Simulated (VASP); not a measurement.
Input of a VASP 6.6.1 run:

File INCAR:

```
SYSTEM = GaP
PREC     = Accurate       ! precision mode
ENCUT    = 400            ! plane-wave cutoff, eV
EDIFF    = 1E-6           ! SCF threshold, eV
ISMEAR   = 0              ! smearing method
SIGMA    = 0.02           ! smearing width, eV
LREAL    = .False.        ! projectors in reciprocal space
LASPH    = .True.         ! aspherical terms in the spheres
NELM     = 120            ! most SCF steps
ALGO     = Normal         ! electronic algorithm
ISIF     = 2              ! what is computed and relaxed
LWAVE    = .False.        ! write WAVECAR
LCHARG   = .False.        ! write CHGCAR
LDIPOL   = .True.       
IDIPOL   = 3            
DIPOL    = 0.5 0.5 0.500
GGA      = CA             ! functional
NBANDS   = 16             ! bands
GGA_COMPAT= .False.      
NELMDL   = -8
```

The input KPOINTS:

```
Automatic mesh
0
Gamma
  9 9 1
  0 0 0
```

POSCAR

```
GaP
1.0
    3.9790000000      0.0000000000      0.0000000000
   -1.9895000000      3.4459150817      0.0000000000
    0.0000000000      0.0000000000     28.0000000000
Ga P
1 1
Direct
    0.3333333333      0.6666666667      0.5000000000
    0.6666666667      0.3333333333      0.5000000000
```

Potentials or basis: VASP PAW LDA potentials, release 64 (Ga_d, P).

The run is started by

```sh
$ cat potpaw_LDA.64/Ga_d/POTCAR potpaw_LDA.64/P/POTCAR > POTCAR
$ mpirun -np 1 vasp_std > vasp.out
```

(1) What does it give for the band gap on the k mesh?

Results:

(1) 0.63 eV (least direct gap 1.55 eV).

Caveat: semilocal functionals underestimate gaps, and a narrow one can read as zero.

Timing: the LDA single point behind this (2 atoms in its input) took 52 s of wall time on one MPI rank of Intel Xeon 8481C. The host was shared with other jobs, which can slow a run.
